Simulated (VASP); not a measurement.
# AlN (P6_3mc) in VASP: further runs

Runs on AlN. Level: LDA. Tasks: vibrations by perturbation theory.

Program: VASP 6.6.1. These are calculated values, not measurements. Logs are shortened: lines on timing, memory, paths and dates and some standing lists are left out, and cuts for length are marked.

## 1. The cell of the first run

Symmetry: P6_3mc, No. 186, hexagonal system. Conventional cell: a = 2.972 Å, b = 2.972 Å, c = 4.685 Å, α = 90.00°, β = 90.00°, γ = 120.00°. Within 2.4 Å of Al (site symmetry 3m) lie 4 N at 1.80 to 1.81 Å. Within 2.4 Å of N (site symmetry 3m) lie 4 Al at 1.80 to 1.81 Å.

## 2. Vibrations by perturbation theory, LDA

INCAR reads:

```
SYSTEM = AlN
ALGO = Normal
EDIFF = 1E-8
ENCUT = 520
IBRION = 8
ISIF = 2
ISMEAR = 0
LASPH = .True.
LCHARG = .False.
LEPSILON = .True.
LREAL = .False.
LWAVE = .False.
NBANDS = 16
NELM = 60
NSW = 1
PREC = Accurate
SIGMA = 0.01
```

KPOINTS reads:

```
k-points
0
Gamma
  12 12 6
  0 0 0
```

POSCAR reads:

```
AlN
1.0
    2.9721688292      0.0000000000      0.0000000000
   -1.4860844146      2.5739737105      0.0000000000
    0.0000000000      0.0000000000      4.6850349774
Al N
2 2
Direct
    0.3333333333      0.6666666667     -0.0008080771
    0.6666666667      0.3333333333      0.4991919229
    0.3333333333      0.6666666667      0.3858080771
    0.6666666667      0.3333333333      0.8858080771
```

Potentials or basis: VASP PAW LDA potentials, release 64 (Al, N).

Run with:

```sh
$ cat potpaw_LDA.64/Al/POTCAR potpaw_LDA.64/N/POTCAR > POTCAR
$ mpirun -np 1 vasp_std > vasp.out
```

OUTCAR:

```text
SYSTEM = AlN
   EDIFF = 1E-8
   ENCUT = 520
   IBRION = 8
   ISIF = 2
   ISMEAR = 0
   LASPH = .True.
   LEPSILON = .True.
   LREAL = .False.
   NELM = 60
   NSW = 1
   PREC = Accurate

 ion  position               nearest neighbor table
   1  0.333  0.667  0.999-   4 1.80   4 1.80   4 1.80   3 1.81   2 2.90   2 2.90   2 2.90   2 2.90
                             2 2.90   2 2.90
   2  0.667  0.333  0.499-   3 1.80   3 1.80   3 1.80   4 1.81   1 2.90   1 2.90   1 2.90   1 2.90
                             1 2.90   1 2.90
   3  0.333  0.667  0.386-   2 1.80   2 1.80   2 1.80   1 1.81
   4  0.667  0.333  0.886-   1 1.80   1 1.80   1 1.80   2 1.81

  LATTYP: Found a hexagonal cell.
 ALAT       =     2.9721688292
 C/A-ratio  =     1.5763017670

  Lattice vectors:

 A1 = (   2.9721688292,   0.0000000000,   0.0000000000)
 A2 = (  -1.4860844146,   2.5739737105,   0.0000000000)
 A3 = (   0.0000000000,   0.0000000000,   4.6850349774)

Analysis of symmetry for initial positions (statically):
=====================================================================
 Subroutine PRICEL returns:
 Original cell was already a primitive cell.

 Routine SETGRP: Setting up the symmetry group for a
 hexagonal supercell.

 Subroutine GETGRP returns: Found 12 space group operations
 (whereof  6 operations were pure point group operations)
 out of a pool of 24 trial point group operations.

The static configuration has the point symmetry C_3v.
 The point group associated with its full space group is C_6v.

Analysis of symmetry for dynamics (positions and initial velocities):
=====================================================================
 Subroutine PRICEL returns:
 Original cell was already a primitive cell.

 Routine SETGRP: Setting up the symmetry group for a
 hexagonal supercell.

 Subroutine GETGRP returns: Found 12 space group operations
 (whereof  6 operations were pure point group operations)
 out of a pool of 24 trial point group operations.

The dynamic configuration has the point symmetry C_3v.
 The point group associated with its full space group is C_6v.

 Subroutine INISYM returns: Found 12 space group operations
 (whereof  6 operations are pure point group operations),
 and found     1 'primitive' translations

----------------------------------------------------------------------------------------

                                     Primitive cell

  volume of cell :      35.8419

  direct lattice vectors                    reciprocal lattice vectors
     2.972168829  0.000000000  0.000000000     0.336454642  0.194252178  0.000000000
    -1.486084415  2.573973710  0.000000000     0.000000000  0.388504356  0.000000000
     0.000000000  0.000000000  4.685034977     0.000000000  0.000000000  0.213445578

  length of vectors
     2.972168829  2.972168829  4.685034977     0.388504356  0.388504356  0.213445578

  position of ions in fractional coordinates (direct lattice)
     0.333333333  0.666666667  0.999191923
     0.666666667  0.333333333  0.499191923
     0.333333333  0.666666667  0.385808077
     0.666666667  0.333333333  0.885808077

  ion indices of the primitive-cell ions
   primitive index   ion index
                 1           1
                 2           2
                 3           3
                 4           4

----------------------------------------------------------------------------------------

 KPOINTS: k-points

Automatic generation of k-mesh.
 Grid dimensions read from file:
 generate k-points for:   12   12    6

 Generating k-lattice:

  Cartesian coordinates                     Fractional coordinates (reciprocal lattice)
     0.028037887  0.016187682  0.000000000     0.083333333 -0.000000000  0.000000000
[... 609 lines left out ...]
  free energy    TOTEN  =        -0.33861241 eV

  energy without entropy =       -0.33861241

------------------------ aborting loop because EDIFF is reached ----------------------------------------

--------------------------------------- Ionic step        2  -------------------------------------------

------------------------ aborting loop because EDIFF is reached ----------------------------------------

--------------------------------------- Ionic step        3  -------------------------------------------

------------------------ aborting loop because EDIFF is reached ----------------------------------------

 PIEZOELECTRIC TENSOR FIELD DIRECTION 3  (e Angst)
 -----------------------------------------------------------------------------
     0.43594 -0.00000 -0.00000           (  0.00035 -0.00000  0.00000)
     0.00000  0.43594  0.00000           (  0.00000  0.00035  0.00000)
     0.00000 -0.00000 -0.42619           (  0.00000 -0.00000 -0.00092)

 PIEZOELECTRIC TENSOR FIELD DIRECTION 3  (C/m^2)
 -----------------------------------------------------------------------------
     0.19487 -0.00000 -0.00000
     0.00000  0.19487  0.00000
     0.00000 -0.00000 -0.19051

[... ionic steps 4 to 9 ...]

--------------------------------------- Ionic step       10  -------------------------------------------

------------------------ aborting loop because EDIFF is reached ----------------------------------------

[... ionic steps 11 to 11 ...]

--------------------------------------- Ionic step       12  -------------------------------------------

 Free energy of the ion-electron system (eV)
  ---------------------------------------------------
  ---------------------------------------------------
  free energy    TOTEN  =        -0.25567239 eV

  energy without entropy =       -0.25567239

------------------------ aborting loop because EDIFF is reached ----------------------------------------

 INTERNAL STRAIN TENSOR  FOR ION    3  DIRECTION 3   (eV/Angst):
 -----------------------------------------------------------------------------
    10.50864 -0.00000 -0.00000
    -0.00000 10.50864  0.00000
    -0.00000  0.00000-23.75606

 MACROSCOPIC STATIC DIELECTRIC TENSOR (including local field effects in DFT)
 ------------------------------------------------------
           4.204254     0.000000    -0.000000
           0.000000     4.204254    -0.000000
           0.000000     0.000000     4.457881
 ------------------------------------------------------

 PIEZOELECTRIC TENSOR (including local field effects)  for field in x, y, z        (e  Angst)
          XX          YY          ZZ          XY          YZ          ZX
  --------------------------------------------------------------------------------
  x     0.00000    -0.00000    -0.00000     0.00000     0.00000     0.68988
  y     0.00000     0.00000     0.00000     0.00000     0.68988     0.00000
  z     0.43594     0.43594    -0.42619     0.00000     0.00000     0.00000

 PIEZOELECTRIC TENSOR (including local field effects)  for field in x, y, z        (C/m^2)
          XX          YY          ZZ          XY          YZ          ZX
  --------------------------------------------------------------------------------
  x     0.00000    -0.00000    -0.00000     0.00000     0.00000     0.30839
  y     0.00000     0.00000     0.00000     0.00000     0.30839     0.00000
  z     0.19487     0.19487    -0.19051     0.00000     0.00000     0.00000

 BORN EFFECTIVE CHARGES (including local field effects) (in |e|, cummulative output)
 ---------------------------------------------------------------------------------
 ion    1
    1     2.48606    -0.00000     0.00000
    2     0.00000     2.48606     0.00000
    3     0.00000     0.00000     2.68206
 ion    2
    1     2.48606     0.00000     0.00000
    2     0.00000     2.48606     0.00000
    3     0.00000    -0.00000     2.68206
 ion    3
    1    -2.48606     0.00000     0.00000
    2    -0.00000    -2.48606    -0.00000
    3     0.00000     0.00000    -2.68206
 ion    4
    1    -2.48606     0.00000     0.00000
    2     0.00000    -2.48606     0.00000
    3     0.00000     0.00000    -2.68206

 INTERNAL STRAIN TENSOR FOR ION    4 for displacements in x,y,z  (eV/Angst):
          X           Y           Z          XY          YZ          ZX
  --------------------------------------------------------------------------------
  x     0.00000     0.00000    -0.00000    19.29838     0.00000     9.76813
  y    19.29838   -19.29838     0.00000     0.00000     9.73290     0.00000
  z    10.50864    10.50864   -23.75606     0.00000    -0.00000    -0.00000

 SECOND DERIVATIVES (NOT SYMMETRIZED)
 ------------------------------------
               1X          1Y          1Z          2X          2Y          2Z          3X          3Y          3Z          4X          4Y          4Z
  1X   -24.060864   -0.000000   -0.000000    0.890175    0.000000    0.000000    1.166438    0.000000    0.000000   22.004251   -0.000000    0.000000
  1Y     0.000000  -24.060864    0.000000    0.000000    0.890175    0.000000   -0.000000    1.166438   -0.000000    0.000000   22.004251    0.000000
  1Z     0.000000    0.000000  -28.253139    0.000000    0.000000    9.993508    0.000000    0.000000   11.654721    0.000000    0.000000    6.604911
  2X     0.890175   -0.000000    0.000000  -24.060864    0.000000    0.000000   22.004251   -0.000000    0.000000    1.166438    0.000000    0.000000
  2Y     0.000000    0.890175   -0.000000    0.000000  -24.060864   -0.000000    0.000000   22.004251   -0.000000    0.000000    1.166438    0.000000
  2Z     0.000000    0.000000    9.993508    0.000000    0.000000  -28.253139    0.000000    0.000000    6.604911    0.000000    0.000000   11.654721
  3X     1.168635   -0.000000   -0.000000   22.006123    0.000000   -0.000000  -24.301373    0.000000   -0.000000    1.126616    0.000000   -0.000000
  3Y     0.000000    1.168635    0.000000    0.000000   22.006123    0.000000   -0.000000  -24.301373    0.000000    0.000000    1.126616   -0.000000
  3Z     0.000000   -0.000000   11.619274    0.000000   -0.000000    6.639639    0.000000   -0.000000  -27.362444    0.000000    0.000000    9.103531
  4X    22.006123    0.000000   -0.000000    1.168635    0.000000    0.000000    1.126616   -0.000000   -0.000000  -24.301373    0.000000    0.000000
  4Y     0.000000   22.006123   -0.000000   -0.000000    1.168635    0.000000    0.000000    1.126616    0.000000   -0.000000  -24.301373   -0.000000
  4Z     0.000000    0.000000    6.639639    0.000000    0.000000   11.619274    0.000000    0.000000    9.103531    0.000000    0.000000  -27.362444

 Eigenvectors and eigenvalues of the dynamical matrix
 ----------------------------------------------------

   1 f  =   25.488439 THz   160.148584 2PiTHz  850.202801 cm-1   105.411665 meV
             X         Y         Z           dx          dy          dz
     -0.000000  1.715982  4.681249     0.000000    0.000000   -0.143973
      1.486084  0.857991  2.338732    -0.000000   -0.000000    0.143973
     -0.000000  1.715982  1.807524     0.000000    0.000000    0.692294
      1.486084  0.857991  4.150042    -0.000000   -0.000000   -0.692294
[... 71 lines left out ...]
  12 f/i=    0.001032 THz     0.006484 2PiTHz    0.034423 cm-1     0.004268 meV
             X         Y         Z           dx          dy          dz
     -0.000000  1.715982  4.681249    -0.571499   -0.050890   -0.000000
      1.486084  0.857991  2.338732    -0.571499   -0.050890   -0.000000
     -0.000000  1.715982  1.807524    -0.411650   -0.036656   -0.000000
      1.486084  0.857991  4.150042    -0.411650   -0.036656   -0.000000

--------------------------------------------------------------------------------------------------------

 MACROSCOPIC STATIC DIELECTRIC TENSOR IONIC CONTRIBUTION
 ------------------------------------------------------
           2.693092     0.000000    -0.000000
           0.000000     2.693092     0.000000
          -0.000000     0.000000     3.977960
 ------------------------------------------------------

 ELASTIC MODULI CONTR FROM IONIC RELAXATION (kBar)
 Direction    XX          YY          ZZ          XY          YZ          ZX
 --------------------------------------------------------------------------------
 XX       -1867.0458    783.2800   1224.9018      0.0000      0.0000     -0.0000
 YY         783.2800  -1867.0458   1224.9018     -0.0000     -0.0000      0.0000
 ZZ        1224.9018   1224.9018  -2768.8350     -0.0000      0.0000     -0.0000
 XY           0.0000     -0.0000     -0.0000  -1325.1629     -0.0000      0.0000
 YZ          -0.0000     -0.0000      0.0000     -0.0000   -345.4049     -0.0000
 ZX          -0.0000      0.0000     -0.0000      0.0000     -0.0000   -361.5735
 --------------------------------------------------------------------------------

 PIEZOELECTRIC TENSOR IONIC CONTR  for field in x, y, z        (C/m^2)
          XX          YY          ZZ          XY          YZ          ZX
  --------------------------------------------------------------------------------
  x    -0.00000     0.00000    -0.00000     0.00000    -0.00000    -0.92853
  y    -0.00000     0.00000     0.00000    -0.00000    -0.90753    -0.00000
  z    -1.38151    -1.38151     3.12285     0.00000    -0.00000     0.00000
```

It took 15 min on 1 thread of AMD EPYC 7R13 (Zen 3), shared host; peak memory 0.57 GiB.

Results:

```
Electronic dielectric tensor (diagonal)                 : 4.20, 4.20, 4.46
Born charges (mean of the diagonal)                     : Al +2.55; N -2.55 e
Highest phonon frequency at Γ, LO-TO splitting left out : 850 cm⁻¹
```

Phonon frequencies in cm⁻¹ (negative: imaginary):
| q point | frequencies |
| --- | --- |
| (0.000, 0.000, 0.000) | 0 0 0 239 239 609 734 827 827 830 830 850 |

Electronic dielectric tensor:
```
4.20 0.00 0.00
0.00 4.20 0.00
0.00 0.00 4.46
```

Born effective charge tensors (e):
atom 1, Al
```
2.49 0.00 0.00
0.00 2.49 0.00
0.00 0.00 2.68
```
atom 2, Al
```
2.49 0.00 0.00
0.00 2.49 0.00
0.00 0.00 2.68
```
atom 3, N
```
-2.49  0.00  0.00
 0.00 -2.49  0.00
 0.00  0.00 -2.68
```
atom 4, N
```
-2.49  0.00  0.00
 0.00 -2.49  0.00
 0.00  0.00 -2.68
```

Caveat: the cell stands under pressure or tension, which shifts response properties.

## 3. Vibrations by perturbation theory, LDA

This run uses another cell than the first one, of 9.48 Å³/atom.

INCAR reads:

```
SYSTEM = AlN
PREC = Accurate ; ENCUT = 520
EDIFF = 1E-8 ; ISMEAR = 0
SIGMA = 0.01 ; LREAL = .False.
LASPH = .True. ; NELM = 80
ALGO = Normal ; ISIF = 2
LWAVE = .False. ; LCHARG = .False.
IBRION = 8 ; NSW = 1
LEPSILON = .True.
```

KPOINTS reads:

```
regular mesh
0
Gamma
  12 12 6
  0 0 0
```

POSCAR reads:

```
AlN
1.0
    3.0196822448      0.0000000000      0.0000000000
   -1.5098411224      2.6151215353      0.0000000000
    0.0000000000      0.0000000000      4.8008455430
Al N
2 2
Direct
    0.3333333333      0.6666666667      0.0005228727
    0.6666666667      0.3333333333      0.5005228727
    0.3333333333      0.6666666667      0.3844771273
    0.6666666667      0.3333333333      0.8844771273
```

Potentials or basis: VASP PAW LDA potentials, release 64 (Al, N).

Run with:

```sh
$ cat potpaw_LDA.64/Al/POTCAR potpaw_LDA.64/N/POTCAR > POTCAR
$ mpirun -np 1 vasp_std > vasp.out
```

OUTCAR:

```text
SYSTEM = AlN
   PREC = Accurate
   ENCUT = 520
   EDIFF = 1E-8
   ISMEAR = 0
   LREAL = .False.
   LASPH = .True.
   NELM = 80
   ISIF = 2
   IBRION = 8
   NSW = 1
   LEPSILON = .True.

 ion  position               nearest neighbor table
   1  0.333  0.667  0.001-   4 1.83   4 1.83   4 1.83   3 1.84   2 2.97   2 2.97   2 2.97   2 2.97
                             2 2.97   2 2.97
   2  0.667  0.333  0.501-   3 1.83   3 1.83   3 1.83   4 1.84   1 2.97   1 2.97   1 2.97   1 2.97
                             1 2.97   1 2.97
[... 796 lines left out ...]
      1.509841  0.871707  2.402933     0.202964   -0.536624   -0.000000
     -0.000000  1.743414  1.845815     0.146222   -0.386601   -0.000000
      1.509841  0.871707  4.246238     0.146222   -0.386601   -0.000000

--------------------------------------------------------------------------------------------------------

 MACROSCOPIC STATIC DIELECTRIC TENSOR IONIC CONTRIBUTION
 ------------------------------------------------------
           3.017826    -0.000000    -0.000000
          -0.000000     3.017826    -0.000000
          -0.000000    -0.000000     4.231133
 ------------------------------------------------------

 ELASTIC MODULI CONTR FROM IONIC RELAXATION (kBar)
 Direction    XX          YY          ZZ          XY          YZ          ZX
 --------------------------------------------------------------------------------
 XX       -1330.7132    576.4916    839.7490     -0.0000      0.0000     -0.0000
 YY         576.4916  -1330.7132    839.7490      0.0000     -0.0000      0.0000
 ZZ         839.7490    839.7490  -1869.9501      0.0000     -0.0000     -0.0000
 XY          -0.0000      0.0000      0.0000   -953.6024      0.0000      0.0000
 YZ           0.0000     -0.0000     -0.0000      0.0000   -255.2057      0.0000
 ZX          -0.0000      0.0000     -0.0000     -0.0000      0.0000   -268.3787
 --------------------------------------------------------------------------------

 PIEZOELECTRIC TENSOR IONIC CONTR  for field in x, y, z        (C/m^2)
          XX          YY          ZZ          XY          YZ          ZX
  --------------------------------------------------------------------------------
  x    -0.00000     0.00000    -0.00000     0.00000     0.00000    -0.84682
  y     0.00000    -0.00000    -0.00000     0.00000    -0.82578     0.00000
  z    -1.18860    -1.18860     2.64677    -0.00000     0.00000     0.00000
```

OSZICAR:

```text
N       E                     dE             d eps       ncg     rms          rms(c)
DAV:   1     0.497749806401E+02    0.49775E+02   -0.78641E+03  1824   0.121E+03
DAV:   2    -0.346447165594E+02   -0.84420E+02   -0.77338E+02  2560   0.221E+02
DAV:   3    -0.381554631322E+02   -0.35107E+01   -0.34956E+01  2384   0.486E+01
DAV:   4    -0.381771532435E+02   -0.21690E-01   -0.21687E-01  2108   0.461E+00
[... 174 lines left out ...]
RMM:   9    -0.253538303175E+00    0.22608E-06   -0.85730E-08  4322   0.141E-04    0.217E-05
RMM:  10    -0.253538401350E+00   -0.98175E-07   -0.63000E-08  4392   0.244E-05    0.121E-05
RMM:  11    -0.253538434114E+00   -0.32764E-07    0.10482E-08  4248   0.840E-06    0.248E-06
RMM:  12    -0.253538430212E+00    0.39022E-08    0.10448E-08  3730   0.284E-06    0.103E-06
 Linear response finished
```

Wall time 12 min (1 thread of AMD EPYC 7R13 (Zen 3), shared host); peak memory 0.48 GiB.

Results:

```
Electronic dielectric tensor (diagonal)                 : 4.28, 4.28, 4.51
Born charges (mean of the diagonal)                     : Al +2.56; N -2.56 e
Highest phonon frequency at Γ, LO-TO splitting left out : 799 cm⁻¹
```

Phonon frequencies in cm⁻¹ (negative: imaginary):
| q point | frequencies |
| --- | --- |
| (0.000, 0.000, 0.000) | 0 0 0 238 238 589 690 760 760 763 763 799 |

Electronic dielectric tensor:
```
4.28 0.00 0.00
0.00 4.28 0.00
0.00 0.00 4.51
```

Born effective charge tensors (e):
atom 1, Al
```
2.50 0.00 0.00
0.00 2.50 0.00
0.00 0.00 2.67
```
atom 2, Al
```
2.50 0.00 0.00
0.00 2.50 0.00
0.00 0.00 2.67
```
atom 3, N
```
-2.50  0.00  0.00
 0.00 -2.50  0.00
 0.00  0.00 -2.67
```
atom 4, N
```
-2.50  0.00  0.00
 0.00 -2.50  0.00
 0.00  0.00 -2.67
```

Caveat: the cell stands under pressure or tension, which shifts response properties.
